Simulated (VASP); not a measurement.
A run of VASP 6.6.1:

INCAR

```
  ALGO = Normal
  EDIFF = 1E-6
  ENCUT = 600
  GGA = PE
  GGA_COMPAT = F
  ISIF = 2
  ISMEAR = 0
  LASPH = T
  LCHARG = F
  LREAL = F
  LWAVE = F
  NBANDS = 21
  NELM = 120
  PREC = Accurate
  SIGMA = 0.1
```

KPOINTS

```
k-points
0
Gamma
  10 10 6
```

Contents of POSCAR:

```
MgBe2S3
1.0
    3.8518260999      0.0000000000      0.0000000000
    0.0000000000      3.8518260999      0.0000000000
    0.0000000000      0.0000000000      8.4823049548
Mg Be S
1 2 3
Direct
    0.0000000000      0.0000000000      0.0000000000
    0.5000000000      0.0000000000      0.5000000000
    0.0000000000      0.5000000000      0.5000000000
    0.5000000000      0.5000000000      0.8718011488
    0.5000000000      0.5000000000      0.1281988512
    0.5000000000      0.5000000000      0.5000000000
```

Potentials or basis: VASP PAW PBE potentials, release 64 (Mg, Be, S).

Launch:

```console
$ cat potpaw_PBE.64/Mg/POTCAR potpaw_PBE.64/Be/POTCAR potpaw_PBE.64/S/POTCAR > POTCAR
$ mpirun -np 1 vasp_std > vasp.out
```

Hardware: 1 thread of Intel Xeon 8481C (shared host).

Problem. How long does it take, and how much memory?

Solution. It took 4.5 min on 1 thread of Intel Xeon 8481C (shared host), peak memory 0.43 GiB. Counts: scf iterations 14, k points 84.
